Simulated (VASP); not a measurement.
A run of VASP 6.6.1 is set up as follows.

INCAR

```
SYSTEM = ZnO
PREC     = Accurate       ! precision mode
ENCUT    = 520            ! plane-wave cutoff, eV
EDIFF    = 1E-6           ! SCF threshold, eV
ISMEAR   = 0              ! smearing method
SIGMA    = 0.02           ! smearing width, eV
LREAL    = .False.        ! projectors in reciprocal space
LASPH    = .True.         ! aspherical terms in the spheres
NELM     = 120            ! most SCF steps
ALGO     = Normal         ! electronic algorithm
ISIF     = 2              ! what is computed and relaxed
LWAVE    = .False.        ! write WAVECAR
LCHARG   = .True.         ! write CHGCAR
LDIPOL   = .True.       
IDIPOL   = 3            
DIPOL    = 0.5 0.5 0.500
LELF     = .True.         ! ELF
LVHAR    = .True.       
LVACPOTAV= .True.       
NBANDS   = 16             ! bands
GGA_COMPAT= .False.      
NELMDL   = -8
```

KPOINTS

```
regular mesh
0
Gamma
  12 12 1
  0 0 0
```

POSCAR

```
ZnO
1.0
    3.0370000000      0.0000000000      0.0000000000
   -1.5185000000      2.6301191513      0.0000000000
    0.0000000000      0.0000000000     28.0000000000
Zn O
1 1
Direct
    0.3333333333      0.6666666667      0.5051071429
    0.6666666667      0.3333333333      0.4948928571
```

Potentials or basis: VASP PAW LDA potentials, release 64 (Zn, O).

Run with:

```bash
$ cat potpaw_LDA.64/Zn/POTCAR potpaw_LDA.64/O/POTCAR > POTCAR
$ mpirun -np 1 vasp_std > vasp.out
```

Q: Predict the band gap on the k mesh.

A: 1.32 eV.

Q: Predict the largest force.

A: 0.386 eV/Å.

Forces on the atoms (eV/Å):
```
Zn   0.000  0.000 -0.386
O    0.000  0.000  0.386
```

The LDA single point behind this (2 atoms in its input) took 79 s of wall time on one MPI rank of Intel Xeon 8481C. The host was shared with other jobs.
